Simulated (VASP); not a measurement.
The system is TiAl3.

```
CELL_PARAMETERS angstrom
-5.76802 -1.92267 -4.31140
1.92267 -5.76802 4.31140
-1.92267 5.76802 4.31140
ATOMIC_POSITIONS crystal
Ti 0.20197 0.40136 0.80056
Ti 0.80364 0.59847 0.20253
Ti 0.39540 0.80036 0.60497
Ti 0.59788 0.19716 0.40085
Ti 0.09967 0.44787 0.14843
Al 0.00262 0.99322 0.00183
Al 0.39557 0.30178 0.09505
Al 0.20651 0.90227 0.29993
Al 0.00450 0.50086 0.50613
Al 0.59442 0.69115 0.89496
Al 0.80399 0.10418 0.70479
Al 0.69684 0.64907 0.54938
Al 0.49861 0.24709 0.74983
Al 0.29496 0.84960 0.94803
Al 0.89696 0.04688 0.34466
Al 0.49721 0.74991 0.24757
Al 0.30396 0.35122 0.45049
Al 0.10299 0.95815 0.64979
Al 0.69933 0.15359 0.05187
Al 0.90150 0.55562 0.85237
```

| Quantity | Value |
| --- | --- |
| Program | VASP 6.6.1 |
| Task | relaxation of cell and atoms |
| Functional | PBE |
| Potentials or basis | VASP PAW PBE potentials, release 64 (Ti_sv, Al) |
| Cutoff | 600 eV |
| k mesh | 2 × 2 × 2, shifted |
| Occupations | gaussian, width 0.1 eV |
| Spin | no spin polarisation |

At the start: pressure 1.9 GPa; volume 15.94 Å³/atom.

Question: How do energy, volume and symmetry change on relaxing?

Answer: Over 9 steps the energy falls by 23.7 meV/atom and the volume is 16.20 Å³/atom (+1.7 %); space group P1 (No. 1, to 0.1 Å) before and after.

The path:
```csv
step,energy change (eV),largest force (eV/Å),pressure (GPa),volume (Å³)
1,0.0000,0.7265,1.93,318.76
2,-0.3575,0.3493,-1.09,327.57
3,-0.3746,0.3209,-1.81,329.98
4,-0.4503,0.1908,0.28,322.88
5,-0.4504,0.1923,0.26,322.96
6,-0.4642,0.1234,0.13,323.38
7,-0.4697,0.0847,0.00,323.85
8,-0.4733,0.0553,-0.03,323.97
9,-0.4739,0.0386,-0.05,324.05
```

Final structure:
```
Ti Al
1.0
    -5.90332   -1.99416   -4.16482
     1.94081   -5.88735    4.15892
    -1.96862    5.90835    4.19802
Ti Al
5 15
Direct
  0.19439 0.40319 0.79755
  0.80800 0.59864 0.20476
  0.38981 0.79111 0.59423
  0.60793 0.20575 0.40198
  0.10022 0.44713 0.14580
  0.00030 0.00113 0.00261
  0.40168 0.30657 0.10394
  0.20621 0.89955 0.30050
  0.99975 0.49919 0.49860
  0.59798 0.69714 0.89914
  0.79678 0.09994 0.70205
  0.69638 0.65027 0.54780
  0.49727 0.24808 0.74689
  0.30402 0.85358 0.95470
  0.89721 0.04600 0.35575
  0.50072 0.75111 0.25103
  0.30401 0.35100 0.45406
  0.10458 0.95720 0.64865
  0.69300 0.14667 0.04240
  0.89833 0.54659 0.85157
```

Caveat: the k points lie up to 0.52 Å⁻¹ apart in the final cell, too coarse for converged energies and pressures of a metal.

Time and hardware: the PBE cell relaxation behind this (20 atoms in its input) took 55 min (wall time) on one MPI rank of Intel Xeon 6975P-C (Granite Rapids). The command was `mpirun -np 1 vasp_std > vasp.out`. The host was shared, so the time is rough.
